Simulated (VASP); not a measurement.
# BiIr (Fm-3m) in VASP: notebook

The runs below take BiIr through single point, with PBE+U, PBE.

Everything below comes from runs of VASP 6.6.1. Logs are shortened: lines on timing, memory, paths and dates and some standing lists are left out, and cuts for length are marked.

## (1) The cell of the first run

Symmetry: Fm-3m, No. 225, cubic system. The conventional cell has a = 5.626 Å, b = 5.626 Å, c = 5.626 Å, α = 90.00°, β = 90.00°, γ = 90.00°. Ir (site symmetry m-3m) has 6 Bi at 2.81 Å within 3.7 Å. Bi (site symmetry m-3m) has 6 Ir at 2.81 Å within 3.7 Å.

## (2) Single point, PBE+U

INCAR

```
SYSTEM = BiIr
ALGO     = Normal         ! electronic algorithm
EDIFF    = 1E-6           ! SCF threshold, eV
ENCUT    = 500            ! plane-wave cutoff, eV
GGA      = PE             ! functional
GGA_COMPAT= .False.      
ISIF     = 2              ! what is computed and relaxed
ISMEAR   = 0              ! smearing method
LASPH    = .True.         ! aspherical terms in the spheres
LCHARG   = .False.        ! write CHGCAR
LDAU     = .True.         ! DFT+U
LDAUJ    = 0 0          
LDAUL    = 2 -1           ! shell
LDAUPRINT= 1            
LDAUTYPE = 2            
LDAUU    = 3 0            ! U, eV
LMAXMIX  = 4              ! l up to which the mixer works
LREAL    = .False.        ! projectors in reciprocal space
LWAVE    = .False.        ! write WAVECAR
NBANDS   = 19             ! bands
NELM     = 200            ! most SCF steps
PREC     = Accurate       ! precision mode
SIGMA    = 0.05           ! smearing width, eV
```

KPOINTS

```
k-points
0
Gamma
  10 10 10
  0 0 0
```

POSCAR

```
BiIr
1.0
    0.0000000000      2.8128721990      2.8128721990
    2.8128721990      0.0000000000      2.8128721990
    2.8128721990      2.8128721990      0.0000000000
Ir Bi
1 1
Direct
    0.5000000000      0.5000000000      0.5000000000
    0.0000000000      0.0000000000      0.0000000000
```

Potentials or basis: VASP PAW PBE potentials, release 64 (Ir, Bi_d).

Run with:

```
$ cat potpaw_PBE.64/Ir/POTCAR potpaw_PBE.64/Bi_d/POTCAR > POTCAR
$ mpirun -np 1 vasp_std > vasp.out
```

OUTCAR:

```text
SYSTEM = BiIr
   EDIFF = 1E-6
   ENCUT = 500
   GGA = PE
   ISIF = 2
   ISMEAR = 0
   LASPH = .True.
   LREAL = .False.
   NELM = 200
   PREC = Accurate

 ion  position               nearest neighbor table
   1  0.500  0.500  0.500-   2 2.81   2 2.81   2 2.81   2 2.81   2 2.81   2 2.81
   2  0.000  0.000  0.000-   1 2.81   1 2.81   1 2.81   1 2.81   1 2.81   1 2.81

  LATTYP: Found a face centered cubic cell.
 ALAT       =     5.6257443980

  Lattice vectors:

 A1 = (   0.0000000000,   2.8128721990,   2.8128721990)
 A2 = (   2.8128721990,   0.0000000000,   2.8128721990)
 A3 = (   2.8128721990,   2.8128721990,   0.0000000000)

Analysis of symmetry for initial positions (statically):
=====================================================================
 Subroutine PRICEL returns:
 Original cell was already a primitive cell.

 Routine SETGRP: Setting up the symmetry group for a
 face centered cubic supercell.

 Subroutine GETGRP returns: Found 48 space group operations
 (whereof 48 operations were pure point group operations)
 out of a pool of 48 trial point group operations.

The static configuration has the point symmetry O_h .

Analysis of symmetry for dynamics (positions and initial velocities):
=====================================================================
 Subroutine PRICEL returns:
 Original cell was already a primitive cell.

 Routine SETGRP: Setting up the symmetry group for a
 face centered cubic supercell.

 Subroutine GETGRP returns: Found 48 space group operations
 (whereof 48 operations were pure point group operations)
 out of a pool of 48 trial point group operations.

The dynamic configuration has the point symmetry O_h .

 Subroutine INISYM returns: Found 48 space group operations
 (whereof 48 operations are pure point group operations),
 and found     1 'primitive' translations

----------------------------------------------------------------------------------------

                                     Primitive cell

  volume of cell :      44.5123

  direct lattice vectors                    reciprocal lattice vectors
     0.000000000  2.812872199  2.812872199    -0.177754254  0.177754254  0.177754254
     2.812872199  0.000000000  2.812872199     0.177754254 -0.177754254  0.177754254
     2.812872199  2.812872199  0.000000000     0.177754254  0.177754254 -0.177754254

  length of vectors
     3.978002013  3.978002013  3.978002013     0.307879400  0.307879400  0.307879400

  position of ions in fractional coordinates (direct lattice)
     0.500000000  0.500000000  0.500000000
     0.000000000  0.000000000  0.000000000

  ion indices of the primitive-cell ions
   primitive index   ion index
                 1           1
                 2           2

----------------------------------------------------------------------------------------

 KPOINTS: k-points

Automatic generation of k-mesh.
 Grid dimensions read from file:
 generate k-points for:   10   10   10

 Generating k-lattice:

  Cartesian coordinates                     Fractional coordinates (reciprocal lattice)
    -0.017775425  0.017775425  0.017775425     0.100000000  0.000000000  0.000000000
     0.017775425 -0.017775425  0.017775425     0.000000000  0.100000000  0.000000000
     0.017775425  0.017775425 -0.017775425     0.000000000  0.000000000  0.100000000

  Length of vectors
     0.030787940  0.030787940  0.030787940

  Shift w.r.t. Gamma in fractional coordinates (k-lattice)
     0.000000000  0.000000000  0.000000000

 Subroutine IBZKPT returns following result:
 ===========================================

 Found     47 irreducible k-points:

 Following reciprocal coordinates:
            Coordinates               Weight
  0.000000  0.000000  0.000000      1.000000
  0.100000  0.000000  0.000000      8.000000
  0.200000  0.000000  0.000000      8.000000
  0.300000  0.000000  0.000000      8.000000
  0.400000  0.000000  0.000000      8.000000
  0.500000  0.000000  0.000000      4.000000
[... 16 lines left out ...]
  0.300000  0.300000  0.000000      6.000000
  0.400000  0.300000  0.000000     24.000000
 [... further k-points ...]
   k-points           NKPTS =     47   k-points in BZ     NKDIM =     47   number of bands    NBANDS=     19
   number of dos      NEDOS =    301   number of ions     NIONS =      2
   total plane-waves  NPLWV =  27000
   dimension x,y,z NGX =    30 NGY =   30 NGZ =   30
   dimension x,y,z NGXF=    60 NGYF=   60 NGZF=   60
   ions per type =               1   1
   NGX,Y,Z   is equivalent  to a cutoff of  12.54, 12.54, 12.54 a.u.
   NGXF,Y,Z  is equivalent  to a cutoff of  25.07, 25.07, 25.07 a.u.
 SYSTEM =  BiIr
   PREC   = accura    normal or accurate (medium, high low for compatibility)
   ISTART =      0    job   : 0-new  1-cont  2-samecut
   ICHARG =      2    charge: 1-file 2-atom 10-const
   ISPIN  =      1    spin polarized calculation?
   LNONCOLLINEAR =      F non collinear calculations
   LSORBIT =      F    spin-orbit coupling
   LASPH  =      T    aspherical Exc in radial PAW
   ENCUT  =  500.0 eV  36.75 Ry    6.06 a.u.   7.25  7.25  7.25*2*pi/ulx,y,z
   NELM   =    200;   NELMIN=  2; NELMDL= -5     # of ELM steps
   EDIFF  = 0.1E-05   stopping-criterion for ELM
   LREAL  =      F    real-space projection
   EDIFFG = 0.1E-04   stopping-criterion for IOM
   NSW    =      0    number of steps for IOM
   IBRION =     -1    ionic relax: 0-MD 1-quasi-New 2-CG
   NFREE  =      0    steps in history (QN), initial steepest desc. (CG)
   ISIF   =      2    stress and relaxation
   ISYM   =      2    0-nonsym 1-usesym 2-fastsym
   POTIM  = 0.5000    time-step for ionic-motion
   TEBEG  =    0.0;   TEEND  =   0.0 temperature during run
   PSTRESS=    0.0 pullay stress
   NELECT =      24.0000    total number of electrons
   NUPDOWN=      -1.0000    fix difference up-down
   EMIN   =  10.00;   EMAX   =-10.00  energy-range for DOS
   EFERMI =   0.00;   METHOD = LEGACY
   ISMEAR =     0;   SIGMA  =   0.05  broadening in eV -4-tet -1-fermi 0-gaus
   EFERMI_NEDOS =   21; number of points for ismear=-14 and -15
   IALGO  =     38    algorithm
   IMIX   =      4    mixing-type and parameters
     AMIX     =   0.40;   BMIX     =  1.00
     AMIX_MAG =   1.60;   BMIX_MAG =  1.00
  volume/ion in A,a.u.               =      22.26       150.19
  Fermi-wavevector in a.u.,A,eV,Ry     =   1.332453  2.517971 24.156207  1.775431
  Thomas-Fermi vector in A             =   2.461387
   LORBIT       =      0    0 simple, 1 ext, 2 COOP (PROOUT), +10 PAW based schemes
 LDA+U is selected, type is set to LDAUTYPE =  2
   angular momentum for each species LDAUL =     2   -1
   U (eV)           for each species LDAUU =   3.0  0.0
   J (eV)           for each species LDAUJ =   0.0  0.0
   GGA     = PE    functional components
   LHFCALC =     F    Hartree Fock is set to
   AEXX    =    0.0000 exact exchange contribution
   IVDW    =     0    specifies the selected vdW correction
   LEPSILON=     F    determine dielectric tensor
   LRPA    =     F    only Hartree local field effects (RPA)
 non-spin polarized calculation
 Gauss-broadening in eV      SIGMA  =   0.05
  energy-cutoff  :      500.00
  volume of cell :       44.51
 maximum number of plane-waves:      1158
 NGX is ok and might be reduce to    30

atom =   1  type =  1  l = 2

 onsite density matrix

spin component  1

  0.8517  0.0000  0.0000  0.0000  0.0000
  0.0000  0.8517  0.0000  0.0000  0.0000
  0.0000  0.0000  0.6334  0.0000  0.0000
  0.0000  0.0000  0.0000  0.8517 -0.0000
  0.0000  0.0000  0.0000 -0.0000  0.6334

spin component  2

  0.8517  0.0000  0.0000  0.0000  0.0000
  0.0000  0.8517  0.0000  0.0000  0.0000
  0.0000  0.0000  0.6334  0.0000  0.0000
  0.0000  0.0000  0.0000  0.8517 -0.0000
  0.0000  0.0000  0.0000 -0.0000  0.6334

 occupancies and eigenvectors

  o =  0.6334  v =  0.0000  0.0000  0.0340 -0.0000  0.9994  0.0000  0.0000  0.0000  0.0000  0.0000      0.0000  0.0000  0.0000  0.0000  0.0000  0.0000  0.0000  0.0000  0.0000  0.0000
  o =  0.6334  v =  0.0000  0.0000  0.0000  0.0000  0.0000  0.0000  0.0000  0.0340 -0.0000  0.9994      0.0000  0.0000  0.0000  0.0000  0.0000  0.0000  0.0000  0.0000  0.0000  0.0000
  o =  0.6334  v =  0.0000  0.0000 -0.9994  0.0000  0.0340  0.0000  0.0000  0.0000  0.0000  0.0000      0.0000  0.0000  0.0000  0.0000  0.0000  0.0000  0.0000  0.0000  0.0000  0.0000
  o =  0.6334  v =  0.0000  0.0000  0.0000  0.0000  0.0000  0.0000  0.0000 -0.9994  0.0000  0.0340      0.0000  0.0000  0.0000  0.0000  0.0000  0.0000  0.0000  0.0000  0.0000  0.0000
  o =  0.8517  v =  1.0000  0.0000  0.0000  0.0000  0.0000  0.0000  0.0000  0.0000  0.0000  0.0000      0.0000  0.0000  0.0000  0.0000  0.0000  0.0000  0.0000  0.0000  0.0000  0.0000
  o =  0.8517  v =  0.0000  0.0000  0.0000  0.0000  0.0000  1.0000  0.0000  0.0000  0.0000  0.0000      0.0000  0.0000  0.0000  0.0000  0.0000  0.0000  0.0000  0.0000  0.0000  0.0000
  o =  0.8517  v =  0.0000  0.0000  0.0000  0.0000  0.0000  0.0000  0.2299 -0.0000 -0.9732 -0.0000      0.0000  0.0000  0.0000  0.0000  0.0000  0.0000  0.0000  0.0000  0.0000  0.0000
  o =  0.8517  v =  0.0000  0.0000  0.0000  0.0000  0.0000  0.0000 -0.9732 -0.0000 -0.2299  0.0000      0.0000  0.0000  0.0000  0.0000  0.0000  0.0000  0.0000  0.0000  0.0000  0.0000
  o =  0.8517  v =  0.0000 -0.9732 -0.0000 -0.2299  0.0000  0.0000  0.0000  0.0000  0.0000  0.0000      0.0000  0.0000  0.0000  0.0000  0.0000  0.0000  0.0000  0.0000  0.0000  0.0000
  o =  0.8517  v =  0.0000  0.2299 -0.0000 -0.9732 -0.0000  0.0000  0.0000  0.0000  0.0000  0.0000      0.0000  0.0000  0.0000  0.0000  0.0000  0.0000  0.0000  0.0000  0.0000  0.0000

 number of electron      24.0000003 magnetization

 Free energy of the ion-electron system (eV)
  ---------------------------------------------------
  ext. energy  EPLUGINS =         0.00000000
  ---------------------------------------------------
  free energy    TOTEN  =        -8.98107200 eV

  energy without entropy =       -8.97928296  energy(sigma->0) =       -8.98017748

 E-fermi :   7.8821     XC(G=0): -11.5027

 val. band max:        7.8487866847   @ k =   0.4000   0.3000   0.1000
 cond. band min:       7.9001248294   @ k =  -0.4000   0.4000   0.0000
 fundamental gap:      0.0513381447
 Fermi energy:         7.8821216006

 k-point     1 :       0.0000    0.0000    0.0000
  band No.  band energies     occupation
      1     -14.7795      2.00000
      2     -14.7795      2.00000
      3     -14.7274      2.00000
      4     -14.7274      2.00000
      5     -14.7274      2.00000
      6      -4.8301      2.00000
[... 505 lines left out ...]
      6      -3.2440      2.00000
[... 11 lines left out ...]
     18      19.6622      0.00000
     19      22.0702      0.00000

 [... further k-points ...]

------------------------ aborting loop because EDIFF is reached ----------------------------------------

  FORCE on cell =-STRESS in cart. coord.  units (eV):
  Direction    XX          YY          ZZ          XY          YZ          ZX
  --------------------------------------------------------------------------------------
  -------------------------------------------------------------------------------------
  Total       -0.7391483     -0.7391483     -0.7391483      0.0000000      0.0000000      0.0000000
  in kB      -26.6049322    -26.6049322    -26.6049322      0.0000000      0.0000000      0.0000000
  external PRESSURE =     -26.6049322 kB  Pullay stress =       0.0000000 kB

 VOLUME and BASIS-vectors are now :
 -----------------------------------------------------------------------------
  energy-cutoff  :      500.00
  volume of cell :       44.51
      direct lattice vectors                 reciprocal lattice vectors
     0.000000000  2.812872199  2.812872199    -0.177754254  0.177754254  0.177754254
     2.812872199  0.000000000  2.812872199     0.177754254 -0.177754254  0.177754254
     2.812872199  2.812872199  0.000000000     0.177754254  0.177754254 -0.177754254

 POSITION                                       TOTAL-FORCE (eV/Angst)
 -----------------------------------------------------------------------------------
      2.81287      2.81287      2.81287        -0.000000      0.000000     -0.000000
      0.00000      0.00000      0.00000         0.000000     -0.000000      0.000000
 -----------------------------------------------------------------------------------
    total drift:                               -0.000000      0.000000      0.000000

  FREE ENERGIE OF THE ION-ELECTRON SYSTEM (eV)
  ---------------------------------------------------
  free  energy   TOTEN  =        -8.9810719985 eV

  energy  without entropy=       -8.9792829565  energy(sigma->0) =       -8.98017748
```

Wall time 46 s (1 thread of Intel Xeon 8481C, shared host); peak memory 0.19 GiB.

What came out:

| Property | Result |
| --- | --- |
| Free energy | -8.9811 eV |
| Pressure | -2.7 GPa |
| Band gap on the k mesh | zero (bands 12 and 13 overlap by 2.79 eV) |

Eigenvalues of the final occupation matrices:
| site | spin | trace | eigenvalues |
| --- | --- | --- | --- |
| site 1 d | 1 | 3.82 | 0.63 0.63 0.85 0.85 0.85 |
| site 1 d | 2 | 3.82 | 0.63 0.63 0.85 0.85 0.85 |

Caveat: spin-orbit coupling is left out, which moves the levels of the heavy elements; U without spin polarisation on a metal has little footing; the U is typed as a test and isn't derived for this compound.

## (3) Single point, PBE, collinear spin

INCAR

```
ALGO = Normal ; EDIFF = 1E-6
ENCUT = 500 ; GGA = PE
GGA_COMPAT = F ; ISIF = 2
ISMEAR = 0 ; ISPIN = 2
LASPH = T ; LCHARG = F
LMAXMIX = 4 ; LORBIT = 11
LREAL = F ; LWAVE = F
MAGMOM = 3 1 ; NBANDS = 23
NELM = 200 ; PREC = Accurate
SIGMA = 0.05
```

KPOINTS

```
k-points
0
Gamma
  10 10 10
```

POSCAR is that of step 2.

Potentials or basis: VASP PAW PBE potentials, release 64 (Ir, Bi_d).

Run with:

```
$ cat potpaw_PBE.64/Ir/POTCAR potpaw_PBE.64/Bi_d/POTCAR > POTCAR
$ mpirun -np 1 vasp_std > vasp.out
```

It took 1.8 min on 1 thread of Intel Xeon 8481C, shared host; peak memory 0.23 GiB.

Results (log left out):

```yaml
Free_energy: -11.6942 eV
Pressure: 0.1 GPa
Band_gap_on_the_k_mesh: zero (filled and empty bands overlap)
Net_moment: 0.00 μB per cell
Valence_electrons_inside_the_program's_atomic_spheres: Ir 8.23; Bi 12.82
```

Levels at points of the mesh, in eV from the Fermi level:
Spin up:
| k point | band 9 | band 10 | band 11 | band 12 | band 13 | band 14 | band 15 | band 16 |
| --- | --- | --- | --- | --- | --- | --- | --- | --- |
| (0.00, 0.00, 0.00) | -1.90 | -1.64 | -1.64 | 1.90 | 1.90 | 1.90 | 3.58 | 7.70 |
| (0.50, 0.00, 0.00) | -3.63 | -1.19 | -1.19 | -0.86 | 4.27 | 5.73 | 5.73 | 6.58 |
| (0.50, 0.50, 0.00) | -1.25 | -0.92 | -0.92 | -0.80 | -0.80 | -0.33 | 1.40 | 8.41 |
Spin down:
| k point | band 9 | band 10 | band 11 | band 12 | band 13 | band 14 | band 15 | band 16 |
| --- | --- | --- | --- | --- | --- | --- | --- | --- |
| (0.00, 0.00, 0.00) | -1.90 | -1.64 | -1.64 | 1.90 | 1.90 | 1.90 | 3.58 | 7.70 |
| (0.50, 0.00, 0.00) | -3.63 | -1.19 | -1.19 | -0.86 | 4.27 | 5.73 | 5.73 | 6.58 |
| (0.50, 0.50, 0.00) | -1.25 | -0.92 | -0.92 | -0.80 | -0.80 | -0.33 | 1.40 | 8.41 |

Caveat: spin-orbit coupling is left out, which moves the levels of the heavy elements.

## (4) Single point, PBE

This run uses another cell than the first one, of 21.56 Å³/atom.

INCAR

```
  PREC = Accurate
  ENCUT = 500
  EDIFF = 1E-6
  ISMEAR = 0
  SIGMA = 0.05
  LREAL = False
  LASPH = True
  NELM = 120
  ALGO = Normal
  ISIF = 2
  LWAVE = False
  LCHARG = False
  GGA = PE
  NBANDS = 19
  GGA_COMPAT = False
```

KPOINTS

```
Automatic mesh
0
Gamma
  10 10 10
```

POSCAR

```
BiIr
1.0
    0.0000000000      2.7832331309      2.7832331309
    2.7832331309      0.0000000000      2.7832331309
    2.7832331309      2.7832331309      0.0000000000
Ir Bi
1 1
Direct
    0.5000000000      0.5000000000      0.5000000000
    0.0000000000      0.0000000000      0.0000000000
```

Run with:

```
$ cat potpaw_PBE.64/Ir/POTCAR potpaw_PBE.64/Bi_d/POTCAR > POTCAR
$ mpirun -np 1 vasp_std > vasp.out
```

Wall time 35 s (1 thread of Intel Xeon 8481C, shared host); peak memory 0.19 GiB.

Results (log left out):

* Free energy: -11.6762 eV
* Pressure: 4.0 GPa
* Band gap on the k mesh: zero (bands 12 and 13 overlap by 2.83 eV)

Levels at points of the mesh, in eV from the Fermi level:
| k point | band 10 | band 11 | band 12 | band 13 | band 14 | band 15 |
| --- | --- | --- | --- | --- | --- | --- |
| (0.00, 0.00, 0.00) | -1.73 | -1.73 | 1.96 | 1.96 | 1.96 | 3.91 |
| (0.50, 0.00, 0.00) | -1.29 | -1.29 | -0.93 | 4.32 | 5.94 | 5.94 |
| (0.50, 0.50, 0.00) | -0.98 | -0.98 | -0.87 | -0.87 | -0.33 | 1.55 |

Caveat: the cell stands under pressure; spin-orbit coupling is left out, which moves the levels of the heavy elements.

## (5) The runs side by side

```csv
level,spin,U,cell,gap on the mesh (eV),pressure (GPa)
PBE+U,off,Ir d U = 3.0 eV,"a = 3.978 Å, angles 60.0°, 2 atoms",none,-2.7
PBE,collinear,-,"a = 3.978 Å, angles 60.0°, 2 atoms",none,0.1
PBE,off,-,"a = 3.936 Å, angles 60.0°, 2 atoms",none,4.0
```

Alike in all rows: task single point; potentials or basis VASP PAW PBE potentials, release 64 (Ir, Bi_d); k mesh 10 × 10 × 10; cutoff (eV) 500; smearing gaussian 0.05 eV.

Caveats: spin-orbit coupling is left out, which moves the levels of the heavy elements; U without spin polarisation on a metal has little footing (at least some runs); the U is typed as a test and isn't derived for this compound (at least some runs); the cell stands under pressure (at least some runs).

Absolute energies hang on the potentials; compare differences alone.

The gap in the log of VASP goes by the Fermi energy; the results here count the filled bands.